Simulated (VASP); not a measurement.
Write the native input for VASP 6.6.1 that does the following.

- Task: single point
- Functional: PBEsol
- Potentials or basis: VASP PAW PBE potentials, release 64 (Ni)
- Cutoff: 520 eV
- k mesh: 20 × 20 × 20
- Occupations: fermi-dirac, width 0.05 eV
- Spin: collinear spin, ferromagnetic start
- Starting moments: [1.0] μB
- Dipole correction: no
- k mesh for the DOS: 30 × 30 × 30
- Occupations for the DOS: tetrahedron
- Further INCAR settings: ALGO = Normal; EDIFF = 1e-06

The system is Ni.

```xyz
1
Lattice="0.0000 1.6075 1.6075 1.6075 0.0000 1.6075 1.6075 1.6075 0.0000" Properties=species:S:1:pos:R:3 pbc="T T T"
Ni    0.0000    0.0000    0.0000
```

These files were run (other wordings do the same):

POSCAR

```
Ni
1.0
    0.0000000000      1.6074853802      1.6074853802
    1.6074853802      0.0000000000      1.6074853802
    1.6074853802      1.6074853802      0.0000000000
Ni
1
Direct
    0.0000000000      0.0000000000      0.0000000000
```

INCAR.step1

```
PREC = Accurate
ENCUT = 520
EDIFF = 1E-6
ISMEAR = -1
SIGMA = 0.05
LREAL = F
LASPH = T
NELM = 150
ALGO = Normal
ISIF = 2
LWAVE = F
LCHARG = T
ISPIN = 2
MAGMOM = 1
LMAXMIX = 4
GGA = PS
NBANDS = 15
```

KPOINTS.step1

```
Automatic mesh
0
Gamma
  20 20 20
```

INCAR.step2

```
PREC = Accurate
ENCUT = 520
EDIFF = 1E-6
ISMEAR = -5
SIGMA = 0.05
LREAL = F
LASPH = T
NELM = 150
ALGO = Normal
ISIF = 2
LWAVE = F
LCHARG = F
ISPIN = 2
MAGMOM = 1
LORBIT = 11
LMAXMIX = 4
GGA = PS
NEDOS = 2001
ICHARG = 11
```

KPOINTS.step2

```
Automatic mesh
0
Gamma
  30 30 30
```

Potentials or basis: VASP PAW PBE potentials, release 64 (Ni).

Run with:

```bash
$ cat potpaw_PBE.64/Ni/POTCAR > POTCAR
$ cp INCAR.step1 INCAR
$ cp KPOINTS.step1 KPOINTS
$ mpirun -np 1 vasp_std > vasp.out
$ cp INCAR.step2 INCAR
$ cp KPOINTS.step2 KPOINTS
$ mpirun -np 1 vasp_std > vasp.out
```

It gave:

```yaml
Net_moment: 0.55 μB per cell
Site_moments: Ni +0.54 μB
Valence_electrons_inside_the_program's_atomic_spheres: Ni 9.95
```

It took 3.7 min on 1 thread of Oxide Virtual Turin-like Processor, with other jobs on the host, peak memory 0.18 GiB.
